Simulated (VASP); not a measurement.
## ZnO: single point with r2SCAN

The system is ZnO.

```
Zn O
1.0
     2.64617    0.00000    0.00000
     0.00000    2.64617    0.00000
     0.00000    0.00000    2.64617
Zn O
1 1
Direct
  0.00000 0.00000 0.00000
  0.50000 0.50000 0.50000
```

```json
{
 "Program": "VASP 6.6.1",
 "Task": "single point",
 "Functional": "r2SCAN",
 "Potentials or basis": "VASP PAW PBE potentials, release 64 (Zn, O)",
 "Cutoff": "660 eV",
 "k mesh": "8 × 8 × 8",
 "Occupations": "fermi-dirac, width 0.02 eV",
 "Spin": "no spin polarisation"
}
```

The pressure is 0.8 GPa and the band gap on the k mesh is zero (bands 9 and 10 overlap by 0.05 eV).

Levels at points of the mesh, in eV from the Fermi level:
```
           k point  band 7  band 8  band 9  band 10  band 11  band 12
(0.00, 0.00, 0.00)   -1.36   -1.36   -1.36    -0.09    15.13    15.13
(0.50, 0.00, 0.00)   -4.69   -0.04   -0.04     6.03     7.52    16.94
(0.50, 0.50, 0.00)   -5.23   -5.23   -0.23     3.33    11.32    11.32
(0.50, 0.50, 0.50)   -1.53   -1.53   -1.53     6.24     6.24     6.24
```

Run time: 63 s on 1 thread of Oxide Virtual Turin-like Processor (shared host), peak memory 0.12 GiB.

Caveat: the structure was generated, so it needn't be the stable form of ZnO; semilocal functionals underestimate gaps, and a narrow one can read as zero; the PAW data sets were made with another functional, which shifts forces and pressure a little.
